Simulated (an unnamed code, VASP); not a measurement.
**One calculation of Ir, two programs**

The input INCAR:

```
ALGO     = Fast           # electronic algorithm
EDIFF    = 1E-6           # SCF threshold, eV
ENCUT    = 520            # plane-wave cutoff, eV
ISIF     = 2              # what is computed and relaxed
ISMEAR   = 0              # smearing method
LASPH    = True           # aspherical terms in the spheres
LCHARG   = True           # write CHGCAR
LELF     = True           # ELF
LREAL    = False          # projectors in reciprocal space
LVHAR    = True         
LWAVE    = False          # write WAVECAR
NBANDS   = 10             # bands
NELM     = 100            # most SCF steps
PREC     = Accurate       # precision mode
SIGMA    = 0.15           # smearing width, eV
```

Contents of KPOINTS:

```
k-points
0
Gamma
  22 22 22
```

File POSCAR:

```
Ir
1.0
    0.0000000000      1.9880447558      1.7035555512
    1.9880447558      0.0000000000      1.7035555512
    1.9880447558      1.9880447558      0.0000000000
Ir
1
Direct
    0.0000000000      0.0000000000      0.0000000000
```

Input for the unnamed code:

```yaml
crystal:
  lattice:
    - [0.0, 1.9880447558, 1.7035555512]
    - [1.9880447558, 0.0, 1.7035555512]
    - [1.9880447558, 1.9880447558, 0.0]
  atoms:
    - { symbol: Ir, position: [0.0, 0.0, 0.0] }
basis:
  ecutwfc: 420
kpoints:
  mp_grid: { grid: [22, 22, 22] }
hamiltonian:
  xc: lda
  pseudopotentials: { kind: paw, paw: { folder: soft_1 } }
scf:
  occupations: { method: gaussian, width: 0.15 }
output:
  forces: true
  stress: true
  eigenvalues: true
```

Alike in both runs: task single point; functional LDA; k mesh 22 × 22 × 22; occupations gaussian, width 0.15 eV; no spin polarisation.

```csv
,VASP,unnamed code
version,VASP 6.6.1,unnamed code
potentials or method,"VASP PAW LDA potentials, release 64 (Ir), cutoff 520 eV","scalar-relativistic, plane waves, PAW"
valence electrons in the cell,9,17
```

VASP gave:

| Quantity | Value |
| --- | --- |
| gap on the k mesh at the Fermi level (eV) | none |
| pressure (GPa) | 20.1 |
| traceless stress, the component that is largest in VASP (GPa) | 34.69 |

**Question.** Which values does the unnamed code return?

**Answer.** gap on the k mesh at the Fermi level (eV): none; pressure (GPa): 16.8; traceless stress, the component that is largest in VASP (GPa): 34.87.

LDA's correlation is that of Perdew and Zunger in VASP and of Perdew and Wang (1992) in the unnamed code. A gap of «none» marks a metal or a gap that the smearing closes. VASP's potentials hold 9 valence electrons a cell and the unnamed code's 17, so a difference there can come from the potentials and not from the codes.

Spin-orbit coupling is off throughout.

How long it took:

- unnamed code: 8.9 s of wall time on 1 thread of an Intel Xeon Platinum 8223CL (Skylake/Cascade Lake), started by `dft run input.yaml --threads 1 --pin off --max-ram 2048MiB --backend cpu --events-out ev --progress --plain --runs-dir out`.

Each run was timed once on a shared host, so it is rough. A run may also have computed things that aren't shown. The unnamed code was a development build. These times show the scale of the cost.
